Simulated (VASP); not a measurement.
# Ni2O (antifluorite type): single point with PBE

The system is Ni2O (antifluorite type).

```
Ni O
1.0
     0.00000    2.45909    2.45909
     2.45909    0.00000    2.45909
     2.45909    2.45909    0.00000
Ni O
2 1
Direct
  0.25000 0.25000 0.25000
  0.75000 0.75000 0.75000
  0.00000 0.00000 0.00000
```

```json
{
 "Program": "VASP 6.6.1",
 "Task": "single point",
 "Functional": "PBE",
 "Potentials or basis": "VASP PAW PBE potentials, release 64 (Ni, O)",
 "Cutoff": "520 eV",
 "k mesh": "19 × 19 × 19",
 "Occupations": "fermi-dirac, width 0.0612256 eV",
 "Spin": "no spin polarisation"
}
```

| Property | Result |
| --- | --- |
| Pressure | 11.0 GPa |
| Band gap on the k mesh | zero (bands 13 and 14 overlap by 0.42 eV) |

Levels at points of the mesh, in eV from the Fermi level:
| k point | band 10 | band 11 | band 12 | band 13 | band 14 | band 15 | band 16 | band 17 |
| --- | --- | --- | --- | --- | --- | --- | --- | --- |
| (0.00, 0.00, 0.00) | -0.56 | 0.00 | 0.00 | 0.00 | 0.13 | 0.13 | 8.43 | 8.43 |

Wall time 4.3 min on 1 thread of Intel Xeon 8259CL, with other jobs on the host, peak memory 0.25 GiB.

Caveat: the cell stands under pressure; the run has no spin polarisation. Spin polarisation is off, so any magnetic state and its effect on volume and gap are missing.
